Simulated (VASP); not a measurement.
# ScSi2O3 (P6_3/mmc) in VASP: notebook, part 2 of 2

VASP 6.6.1.

## 4. Single point, PBE

Input file INCAR:

```
PREC     = Accurate       # precision mode
ENCUT    = 520            # plane-wave cutoff, eV
EDIFF    = 1E-7           # SCF threshold, eV
ISMEAR   = 0              # smearing method
SIGMA    = 0.1            # smearing width, eV
LREAL    = F              # projectors in reciprocal space
LASPH    = T              # aspherical terms in the spheres
NELM     = 60             # most SCF steps
ALGO     = Normal         # electronic algorithm
ISIF     = 2              # what is computed and relaxed
LWAVE    = F              # write WAVECAR
LCHARG   = F              # write CHGCAR
GGA      = PE             # functional
NBANDS   = 49             # bands
```

Input file KPOINTS:

```
regular mesh
0
Gamma
  12 12 6
```

Input file POSCAR:

```
ScSi2O3
1.0
    5.1129191211      0.0000000000      0.0000000000
   -2.5564595606      4.4279178464      0.0000000000
    0.0000000000      0.0000000000      6.7463356634
Sc Si O
2 4 6
Direct
    0.0000000000      0.0000000000      0.0000000000
    0.0000000000      0.0000000000      0.5000000000
    0.6666666667      0.3333333333      0.0764806830
    0.3333333333      0.6666666667      0.9235193170
    0.3333333333      0.6666666667      0.5764806830
    0.6666666667      0.3333333333      0.4235193170
    0.1745430760      0.3490861520      0.7500000000
    0.6509138480      0.8254569240      0.7500000000
    0.1745430760      0.8254569240      0.7500000000
    0.8254569240      0.6509138480      0.2500000000
    0.3490861520      0.1745430760      0.2500000000
    0.8254569240      0.1745430760      0.2500000000
```

Run with:

```
$ cat potpaw_PBE.64/Sc_sv/POTCAR potpaw_PBE.64/Si/POTCAR potpaw_PBE.64/O/POTCAR > POTCAR
$ mpirun -np 1 vasp_std > vasp.out
```

It took 7.9 min on 1 thread of Intel Xeon 6975P-C (Granite Rapids), shared host; peak memory 0.57 GiB.

Results (log left out):

| Property | Result |
| --- | --- |
| Free energy | -83.6906 eV |
| Pressure | 0.3 GPa |
| Largest force | 0.049 eV/Å |
| Band gap on the k mesh | zero (bands 37 and 38 overlap by 0.88 eV) |

Forces on the atoms (eV/Å):
```
Sc   0.000  0.000  0.000
Sc   0.000  0.000  0.000
Si   0.000  0.000 -0.049
Si   0.000  0.000  0.049
Si   0.000  0.000 -0.049
Si   0.000  0.000  0.049
O    0.000 -0.022  0.000
O    0.019  0.011  0.000
O   -0.019  0.011  0.000
O    0.000  0.022  0.000
O   -0.019 -0.011  0.000
O    0.019 -0.011  0.000
```

Stress tensor (GPa, compression positive):
```
0.37 0.00 0.00
0.00 0.37 0.00
0.00 0.00 0.25
```

Levels at points of the mesh, in eV from the Fermi level:
```
           k point  band 33  band 34  band 35  band 36  band 37  band 38  band 39  band 40  band 41  band 42
(0.00, 0.00, 0.00)    -2.61    -2.07    -1.97    -0.97    -0.62    -0.62     0.19     0.19     1.20     2.38
(0.50, 0.00, 0.00)    -3.23    -3.13    -2.28    -1.79    -0.23     0.73     0.80     1.05     1.16     1.18
(0.00, 0.00, 0.50)    -2.66    -2.66    -1.60    -1.60    -0.25    -0.25    -0.25    -0.25     1.75     1.75
(0.50, 0.00, 0.50)    -3.18    -3.18    -1.75    -1.75     0.26     0.26     0.55     0.55     1.51     1.51
```

## 5. Relaxation of cell and atoms, PBE

Input file INCAR:

```
SYSTEM = ScSi2O3
  PREC = Accurate
  ENCUT = 600
  EDIFF = 1E-6
  ISMEAR = 0
  SIGMA = 0.1
  LREAL = .FALSE.
  LASPH = .TRUE.
  NELM = 60
  ALGO = Fast
  ISIF = 3
  LWAVE = .FALSE.
  LCHARG = .FALSE.
  GGA = PE
  IBRION = 2
  NSW = 100
  EDIFFG = -0.01
```

Input file KPOINTS:

```
Automatic mesh
0
G
  12 12 6
  0 0 0
```

Input file POSCAR:

```
ScSi2O3
1.0
    5.0913810761      0.0000000000      0.0000000000
   -2.5456905381      4.4092653523      0.0000000000
    0.0000000000      0.0000000000      6.7954150273
Sc Si O
2 4 6
Direct
    0.0000000000      0.0000000000      0.0000000000
    0.0000000000      0.0000000000      0.5000000000
    0.6666666667      0.3333333333      0.0782018352
    0.3333333333      0.6666666667      0.9217981648
    0.3333333333      0.6666666667      0.5782018352
    0.6666666667      0.3333333333      0.4217981648
    0.1741915886      0.3483831773      0.7500000000
    0.6516168227      0.8258084114      0.7500000000
    0.1741915886      0.8258084114      0.7500000000
    0.8258084114      0.6516168227      0.2500000000
    0.3483831773      0.1741915886      0.2500000000
    0.8258084114      0.1741915886      0.2500000000
```

Run with:

```
$ cat potpaw_PBE.64/Sc_sv/POTCAR potpaw_PBE.64/Si/POTCAR potpaw_PBE.64/O/POTCAR > POTCAR
$ mpirun -np 1 vasp_std > vasp.out
```

Wall time 2.2 h (1 thread of Oxide Virtual Turin-like, shared host); peak memory 0.64 GiB.

The run converged. Its results:

```
Free energy                           : -83.7096 eV
Relaxed volume                        : 12.74 Å³/atom
Relaxed cell                          : a = 5.121 Å, b = 5.121 Å, c = 6.730 Å, α = 90.00°, β = 90.00°, γ = 120.00°
Space group after relaxing (to 0.1 Å) : P6_3/mmc (No. 194)
Energy gained by relaxing             : 0.6 meV/atom
Ionic steps                           : 9
Pressure after relaxing               : 0.0 GPa
Band gap on the k mesh                : zero (bands 37 and 38 overlap by 0.87 eV)
```

Forces in eV/Å, atoms in the order of the input:
```
Sc   0.000  0.000  0.000
Sc   0.000  0.000  0.000
Si   0.000  0.000 -0.003
Si   0.000  0.000  0.003
Si   0.000  0.000 -0.003
Si   0.000  0.000  0.003
O    0.000 -0.002  0.000
O    0.001  0.001  0.000
O   -0.001  0.001  0.000
O    0.000  0.002  0.000
O   -0.001 -0.001  0.000
O    0.001 -0.001  0.000
```

The path:
| step | energy change (eV) | largest force (eV/Å) | pressure (GPa) | volume (Å³) |
| --- | --- | --- | --- | --- |
| 1 | 0.0000 | 0.0727 | 0.46 | 152.55 |
| 2 | -0.0031 | 0.0697 | -0.30 | 153.35 |
| 3 | -0.0031 | 0.0743 | -0.31 | 153.40 |
| 4 | -0.0053 | 0.0975 | -0.16 | 153.41 |
| 5 | -0.0055 | 0.1253 | -0.11 | 153.41 |
| 6 | -0.0070 | 0.0354 | -0.14 | 153.28 |
| 7 | -0.0071 | 0.0457 | -0.16 | 153.25 |
| 8 | -0.0077 | 0.0166 | -0.06 | 153.00 |
| 9 | -0.0078 | 0.0025 | -0.01 | 152.87 |

Final structure:
```cif
data_structure
_symmetry_space_group_name_H-M 'P 1'
_symmetry_Int_Tables_number 1
_cell_length_a 5.1214
_cell_length_b 5.1214
_cell_length_c 6.7301
_cell_angle_alpha 90.000
_cell_angle_beta 90.000
_cell_angle_gamma 120.000
_cell_volume 152.87
loop_
_atom_site_label
_atom_site_type_symbol
_atom_site_fract_x
_atom_site_fract_y
_atom_site_fract_z
_atom_site_occupancy
Sc1 Sc 0.00000 0.00000 0.00000 1
Sc2 Sc 0.00000 0.00000 0.50000 1
Si1 Si 0.66667 0.33333 0.07575 1
Si2 Si 0.33333 0.66667 0.92425 1
Si3 Si 0.33333 0.66667 0.57575 1
Si4 Si 0.66667 0.33333 0.42425 1
O1 O 0.17461 0.34922 0.75000 1
O2 O 0.65078 0.82539 0.75000 1
O3 O 0.17461 0.82539 0.75000 1
O4 O 0.82539 0.65078 0.25000 1
O5 O 0.34922 0.17461 0.25000 1
O6 O 0.82539 0.17461 0.25000 1
```

Levels at points of the mesh, in eV from the Fermi level:
```tsv
k point	band 34	band 35	band 36	band 37	band 38	band 39	band 40	band 41
(0.00, 0.00, 0.00)	-2.11	-1.96	-0.99	-0.61	-0.61	0.20	0.20	1.16
(0.50, 0.00, 0.00)	-3.15	-2.28	-1.78	-0.24	0.73	0.79	1.05	1.15
(0.00, 0.00, 0.50)	-2.68	-1.63	-1.63	-0.24	-0.24	-0.24	-0.24	1.72
(0.50, 0.00, 0.50)	-3.20	-1.75	-1.75	0.26	0.26	0.55	0.55	1.50
```

## 6. Summary

```csv
task,cell,k mesh,cutoff (eV),gap on the mesh (eV),pressure (GPa),relaxed volume (Å³/atom),largest force (eV/Å)
single point,"a = 5.091, b = 5.091, c = 6.795 Å, angles 90.0, 90.0, 120.0°, 12 atoms, atomic positions A",6 × 6 × 4,520,none,0.5,-,0.07
relaxation of cell and atoms,"relaxed from a = 5.091, b = 5.091, c = 6.795 Å, angles 90.0, 90.0, 120.0°, 12 atoms, atomic positions A",6 × 6 × 4,600,none,-0.1,12.76,0.02
single point,"a = 5.113, b = 5.113, c = 6.746 Å, angles 90.0, 90.0, 120.0°, 12 atoms, atomic positions B",12 × 12 × 6,520,none,0.3,-,0.05
relaxation of cell and atoms,"relaxed from a = 5.091, b = 5.091, c = 6.795 Å, angles 90.0, 90.0, 120.0°, 12 atoms, atomic positions A",12 × 12 × 6,600,none,0.0,12.74,-
```

Alike in all rows: level PBE; potentials or basis VASP PAW PBE potentials, release 64 (Sc_sv, Si, O); no spin polarisation; smearing gaussian 0.1 eV.

Absolute energies hang on the potentials; compare differences alone.
